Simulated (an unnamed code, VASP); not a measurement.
Two plane-wave programs on Be2Se

INCAR

```
PREC = Accurate ; ENCUT = 600
EDIFF = 1E-6 ; ISMEAR = 0
SIGMA = 0.1 ; LREAL = False
LASPH = True ; NELM = 80
ALGO = Normal ; ISIF = 3
LWAVE = False ; LCHARG = False
GGA = PE ; IBRION = 2
NSW = 100 ; EDIFFG = -0.01
```

KPOINTS

```
regular mesh
0
Gamma
  14 14 14
```

Contents of POSCAR:

```
Be2Se
1.0
    0.0000000000      2.7793710408      2.7793710408
    2.7793710408      0.0000000000      2.7793710408
    2.7793710408      2.7793710408      0.0000000000
Be Se
2 1
Direct
    0.2500000000      0.2500000000      0.2500000000
    0.5000000000      0.5000000000      0.5000000000
    0.0000000000      0.0000000000      0.0000000000
```

Input for the unnamed code:

```yaml
crystal:
  lattice:
    - [0.0, 2.7793710408, 2.7793710408]
    - [2.7793710408, 0.0, 2.7793710408]
    - [2.7793710408, 2.7793710408, 0.0]
  atoms:
    - { symbol: Be, position: [0.25, 0.25, 0.25] }
    - { symbol: Be, position: [0.5, 0.5, 0.5] }
    - { symbol: Se, position: [0.0, 0.0, 0.0] }
basis:
  ecutwfc: 420
kpoints:
  mp_grid: { grid: [14, 14, 14] }
hamiltonian:
  xc: pbe
scf:
  occupations: { method: gaussian, width: 0.1 }
output:
  forces: true
  stress: true
  eigenvalues: true
relax:
  adjacent_minimum: "off"
  f_tol: 0.01
  max_steps: 80
  cell: { stress_tol: 0.05 }
```

Change from the starting cell: species swapped into the Cu2Se type (F-43m, No. 216).

Alike in both runs: task relaxation of cell and atoms; functional PBE; k mesh 14 × 14 × 14; occupations gaussian, width 0.1 eV; no spin polarisation.

|  | VASP | unnamed code |
| --- | --- | --- |
| version | VASP 6.6.1 | unnamed code |
| potentials or method | VASP PAW PBE potentials, release 64 (Be, Se) | scalar-relativistic, plane waves, PAW |
| plane-wave cutoff (eV) | 600 | 420 |
| valence electrons in the cell | 10 | 20 |

```csv
,VASP,unnamed code,unnamed code less VASP
"gap on the k mesh at the Fermi level, each at its own relaxed structure (eV)",none,none,-
relaxed volume (Å³/atom),14.31,14.31,0.000
relaxed length of the cell vector where the two differ most in proportion (Å),3.931,3.931,0.0000
```

A gap of «none» marks a metal or a gap that the smearing closes. VASP's potentials hold 10 valence electrons a cell and the unnamed code's 20, so a difference there can come from the potentials and not from the codes.

Noted on VASP's run: the relaxation stopped at its first step, so nothing moved.

Time and hardware:

- unnamed code: 9.7 s of wall time on 1 thread of an AMD EPYC 7R43 (Zen 3), started by `dft run input.yaml --threads 1 --pin off --max-ram 2560MiB --backend cpu --events-out ev --progress --plain --runs-dir out`.

Each time is that of a single run on a shared host, so it is rough. The unnamed code's time covers its whole relaxation, of 2 steps. The unnamed code was a development build. These times show the scale of the cost.
